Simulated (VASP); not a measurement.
A run of VASP 6.6.1 is set up as follows.

Contents of INCAR:

```
SYSTEM = Al4ZnO7
PREC = Accurate
ENCUT = 520
EDIFF = 1E-6
ISMEAR = -1
SIGMA = 0.05
LREAL = .FALSE.
LASPH = .TRUE.
NELM = 120
ALGO = Normal
ISIF = 2
LWAVE = .FALSE.
LCHARG = .FALSE.
GGA = PS
NBANDS = 45
GGA_COMPAT = .FALSE.
```

File KPOINTS:

```
Automatic mesh
0
Gamma
  2 2 2
  0.5 0.5 0.5
```

The input POSCAR:

```
Al4ZnO7
1.0
    0.0000000000      4.0454030000      4.0454030000
    4.0454030000      0.0000000000      4.0454030000
    4.0454030000      4.0454030000      0.0000000000
Zn Al O
1 4 7
Direct
    0.8704660000      0.8747390000      0.8788590000
    0.5045200000      0.4942100000      0.5007050000
    0.5017660000      0.5060060000      0.9997520000
    0.4980340000      0.0059550000      0.4928910000
    0.0036020000      0.4923050000      0.4962610000
    0.2589520000      0.2600930000      0.7069910000
    0.2653770000      0.7148520000      0.2611390000
    0.7167990000      0.2633460000      0.2593940000
    0.7353580000      0.7390030000      0.2942300000
    0.7361380000      0.7350420000      0.7385730000
    0.7406490000      0.2922820000      0.7341890000
    0.2952580000      0.7374170000      0.7325550000
```

Potentials or basis: VASP PAW PBE potentials, release 64 (Zn, Al, O).

Run with:

```console
$ cat potpaw_PBE.64/Zn/POTCAR potpaw_PBE.64/Al/POTCAR potpaw_PBE.64/O/POTCAR > POTCAR
$ mpirun -np 1 vasp_std > vasp.out
```

Estimate the band gap on the k mesh.

0.70 eV.

Estimate the largest force.

4.967 eV/Å.

What does it give for the pressure?

-4.7 GPa.

Stress tensor (GPa, compression positive):
```
-4.85 -3.80 -4.08
-3.80 -4.82 -4.19
-4.08 -4.19 -4.39
```

Caveat: the k points lie up to 0.67 Å⁻¹ apart; the PAW data sets were made with another functional, which shifts forces and pressure a little.

Timing: the PBEsol single point behind this (12 atoms in its input) took 84 s of wall time on one MPI rank of AMD EPYC 9R45 (Zen 5). The host was shared with other jobs, which can slow a run.
